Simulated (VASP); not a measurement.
Input of a VASP 6.6.1 run:

Contents of INCAR:

```
SYSTEM = SnTe
PREC = Accurate
ENCUT = 500
EDIFF = 1E-7
ISMEAR = -1
SIGMA = 0.05
LREAL = .FALSE.
LASPH = .TRUE.
NELM = 120
ALGO = Normal
ISIF = 3
LWAVE = .FALSE.
LCHARG = .FALSE.
GGA = PS
IBRION = 2
NSW = 60
EDIFFG = -0.005
PSTRESS = 80.0
GGA_COMPAT = .FALSE.
NELMIN = 4
```

Contents of KPOINTS:

```
Automatic mesh
0
G
  6 6 6
  0 0 0
```

The input POSCAR:

```
SnTe
1.0
    0.0000000000      3.6111460000      3.6111460000
    3.6111460000      0.0000000000      3.6111460000
    3.6111460000      3.6111460000      0.0000000000
Sn Te
1 1
Direct
    0.0000000000      0.0000000000      0.0000000000
    0.7500000000      0.7500000000      0.7500000000
```

Potentials or basis: VASP PAW PBE potentials, release 64 (Sn_d, Te).

Launch:

```console
$ cat potpaw_PBE.64/Sn_d/POTCAR potpaw_PBE.64/Te/POTCAR > POTCAR
$ mpirun -np 1 vasp_std > vasp.out
```

Predict the relaxed cell.

a = 4.682 Å, b = 4.682 Å, c = 4.682 Å, α = 60.00°, β = 60.00°, γ = 60.00°.

Estimate the space group after relaxing (to 0.1 Å).

F-43m (No. 216).

Estimate the band gap on the k mesh.

zero (bands 10 and 11 overlap by 0.54 eV).

Predict the relaxed volume.

36.30 Å³/atom.

Final structure:
```
CELL_PARAMETERS angstrom
0.00000 3.31099 3.31099
3.31099 0.00000 3.31099
3.31099 3.31099 0.00000
ATOMIC_POSITIONS crystal
Sn 0.00000 0.00000 0.00000
Te 0.75000 0.75000 0.75000
```

Caveat: the cell is relaxed towards a set pressure, so the run minimises the enthalpy, not the energy; the volume moved by over 15 % at a fixed basis, so the end points are rough; semilocal functionals underestimate gaps, and a narrow one can read as zero; the PAW data sets were made with another functional, which shifts forces and pressure a little; spin-orbit coupling is left out, which moves the levels of the heavy elements.

The PBEsol cell relaxation behind this (2 atoms in its input) needed 1.8 min on one MPI rank of Intel Xeon 8481C. The host was shared, so the time is rough.
